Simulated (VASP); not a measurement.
**SnO: single point with PBE**

Crystal: SnO.

```
CELL_PARAMETERS angstrom
3.86496 0.00000 0.00000
0.00000 3.86496 0.00000
0.00000 0.00000 4.92537
ATOMIC_POSITIONS crystal
Sn 0.50000 0.00000 0.23690
Sn 0.00000 0.50000 0.76310
O 0.00000 0.00000 0.00000
O 0.50000 0.50000 0.00000
```

```yaml
Program: VASP 6.6.1
Task: single point
Functional: PBE
Potentials_or_basis: VASP PAW PBE potentials, release 64 (Sn_d, O)
Cutoff: 600 eV
k_mesh: 6 × 6 × 4
Occupations: gaussian, width 0.01 eV
Spin: no spin polarisation
Dipole_correction: no
Further_INCAR_settings: ALGO = Normal; EDIFF = 1e-06; NBANDS = 28
```

* Pressure: 0.0 GPa
* Largest force: 0.127 eV/Å
* Band gap on the k mesh: 0.26 eV (least direct gap 2.02 eV)

Forces in eV/Å, atoms in the order of the input:
```
Sn   0.000  0.000 -0.127
Sn   0.000  0.000  0.127
O    0.000  0.000  0.000
O    0.000  0.000  0.000
```

Levels at points of the mesh, in eV from the valence-band top:
```csv
k point,band 17,band 18,band 19,band 20,band 21,band 22,band 23,band 24
"(0.00, 0.00, 0.00)",-3.17,-2.88,-2.88,0.00,2.02,4.38,4.69,4.69
"(0.50, 0.00, 0.00)",-4.48,-4.48,-2.47,-2.47,3.13,3.13,5.83,5.83
"(0.50, 0.50, 0.00)",-2.24,-2.24,-1.80,-1.80,0.26,0.26,4.53,4.53
"(0.00, 0.00, 0.50)",-3.24,-2.90,-2.90,-1.98,1.75,3.06,3.06,3.67
"(0.50, 0.00, 0.50)",-4.44,-4.44,-1.58,-1.58,2.56,2.56,5.39,5.39
"(0.50, 0.50, 0.50)",-2.53,-2.53,-2.24,-2.24,2.46,2.46,3.95,3.95
```

Wall time 45 s on 1 thread of Intel(R) Xeon(R) Processor (Emerald Rapids) (shared host), peak memory 0.22 GiB.

Caveat: semilocal functionals underestimate gaps, and a narrow one can read as zero; spin-orbit coupling is left out, which moves the levels of the heavy elements. A k mesh can miss the band edges.
